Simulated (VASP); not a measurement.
## Mg2CdS3: relaxation of cell and atoms with PBE

The system is Mg2CdS3.

```
Mg Cd S
1.0
     3.93060    0.00000    0.00000
    -1.96530    3.40400    0.00000
     0.00000    0.00000    9.62796
Mg Cd S
2 1 3
Direct
  0.66667 0.33333 0.83333
  0.33333 0.66667 0.16667
  0.00000 0.00000 0.50000
  0.33333 0.66667 0.66667
  0.66667 0.33333 0.33333
  0.00000 0.00000 0.00000
```

```
Program                : VASP 6.6.1
Task                   : relaxation of cell and atoms
Functional             : PBE
Potentials or basis    : VASP PAW PBE potentials, release 64 (Mg, Cd, S)
Cutoff                 : 600 eV
k mesh                 : 6 × 6 × 2
Occupations            : gaussian, width 0.1 eV
Spin                   : no spin polarisation
Dipole correction      : no
Further INCAR settings : ALGO = Normal; EDIFF = 1e-07; IBRION = 2; EDIFFG = -0.04; NSW = 90; ISIF = 3
```

The relaxed volume is 18.83 Å³/atom and the relaxed cell is a = 3.761 Å, b = 3.761 Å, c = 9.225 Å, α = 90.00°, β = 90.00°, γ = 120.00°. The space group after relaxing (to 0.1 Å) is P-3m1 (No. 164). The energy gained by relaxing is 74.6 meV/atom. The ionic steps are 8. The pressure after relaxing is 0.2 GPa. The largest force after relaxing is 0.023 eV/Å and the band gap on the k mesh is 1.68 eV (least direct gap 2.29 eV).

Forces in eV/Å, atoms in the order of the input:
```
Mg   0.000  0.000 -0.021
Mg   0.000  0.000  0.021
Cd   0.000  0.000  0.000
S    0.000  0.000  0.023
S    0.000  0.000 -0.023
S    0.000  0.000  0.000
```

Step by step:
```csv
step,energy change (eV),largest force (eV/Å),pressure (GPa),volume (Å³)
1,0.0000,0.5317,-6.93,128.82
2,-0.3851,0.6405,1.07,112.27
3,-0.3876,0.6326,0.36,113.32
4,-0.4207,0.3716,0.27,113.17
5,-0.4411,0.2382,0.23,112.95
6,-0.4466,0.0940,-0.16,113.50
7,-0.4471,0.0333,-0.32,113.73
8,-0.4476,0.0230,0.16,113.00
```

Final structure:
```
Mg Cd S
1.0
     3.76078    0.00000    0.00000
    -1.88039    3.25693    0.00000
     0.00000    0.00000    9.22533
Mg Cd S
2 1 3
Direct
  0.66667 0.33333 0.83839
  0.33333 0.66667 0.16161
  0.00000 0.00000 0.50000
  0.33333 0.66667 0.67848
  0.66667 0.33333 0.32152
  0.00000 0.00000 0.00000
```

Levels at points of the mesh, in eV from the valence-band top:
```tsv
k point	band 14	band 15	band 16	band 17	band 18	band 19	band 20	band 21
(0.00, 0.00, 0.00)	-0.26	-0.26	-0.10	-0.10	2.45	4.35	4.42	7.01
(0.50, 0.00, 0.00)	-1.60	-1.17	-1.03	-0.62	1.68	4.37	4.67	5.24
(0.00, 0.00, 0.50)	-0.44	-0.44	0.00	0.00	3.55	4.11	4.25	6.54
(0.50, 0.00, 0.50)	-1.55	-1.54	-0.35	-0.31	2.42	3.33	4.09	5.55
```

It took 5.9 min on 1 thread of Oxide Virtual Turin-like Processor (shared host), peak memory 0.27 GiB.

A k mesh can miss the band edges.
